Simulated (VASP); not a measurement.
Set up this calculation in VASP 6.6.1, as the native input.

| Item | Value |
| --- | --- |
| Task | single point |
| Functional | PBE |
| Dispersion | D3(BJ) |
| Potentials or basis | VASP PAW PBE potentials, release 64 (Mg, Sn_d) |
| Cutoff | 520 eV |
| k mesh | 6 × 6 × 1 |
| Occupations | gaussian, width 0.03 eV |
| Spin | no spin polarisation |
| Dipole correction | yes |
| Further INCAR settings | ALGO = Normal; EDIFF = 1e-06; NBANDS = 58; NELMDL = -8 |

The structure of Mg2Sn lies in POSCAR:

```
Mg2Sn
1.0
    4.7463956640      0.0000000000      0.0000000000
   -2.3731978320      4.1104992214      0.0000000000
    0.0000000000      0.0000000000     31.4394563750
Mg Sn
10 5
Direct
    1.0000000000      0.0000000000      0.2308538594
    0.3333333333      0.6666666667      0.2856959810
    0.6666666667      0.3333333333      0.3448321300
    1.0000000000      0.0000000000      0.4075254536
    0.3333333333      0.6666666667      0.4693465197
    0.6666666667      0.3333333333      0.5306533220
    0.0000000000      0.0000000000      0.5924743446
    0.3333333333      0.6666666667      0.6551676538
    0.6666666667      0.3333333333      0.7143037931
    1.0000000000      0.0000000000      0.7691459051
    0.6666666667      0.3333333333      0.2502773213
    0.3333333333      0.6666666667      0.3771435391
    0.0000000000      0.0000000000      0.4999998594
    0.6666666667      0.3333333333      0.6228562811
    0.3333333333      0.6666666667      0.7497224555
```

These files were run (other wordings do the same):

INCAR

```
SYSTEM = Mg2Sn
PREC = Accurate
ENCUT = 520
EDIFF = 1E-6
ISMEAR = 0
SIGMA = 0.03
LREAL = .False.
LASPH = .True.
NELM = 120
ALGO = Normal
ISIF = 2
LWAVE = .False.
LCHARG = .False.
LDIPOL = .True.
IDIPOL = 3
DIPOL = 0.5 0.5 0.500
GGA = PE
IVDW = 12
NBANDS = 58
GGA_COMPAT = .False.
NELMDL = -8
```

KPOINTS

```
regular mesh
0
Gamma
  6 6 1
  0 0 0
```

Potentials or basis: VASP PAW PBE potentials, release 64 (Mg, Sn_d).

Command:

```sh
$ cat potpaw_PBE.64/Mg/POTCAR potpaw_PBE.64/Sn_d/POTCAR > POTCAR
$ mpirun -np 1 vasp_std > vasp.out
```

It gave:

```
Largest force              : 0.011 eV/Å
Dispersion energy per atom : -0.268 eV
```

Wall time 8.7 min on 1 thread of Intel Xeon 8481C (shared host), peak memory 0.74 GiB.
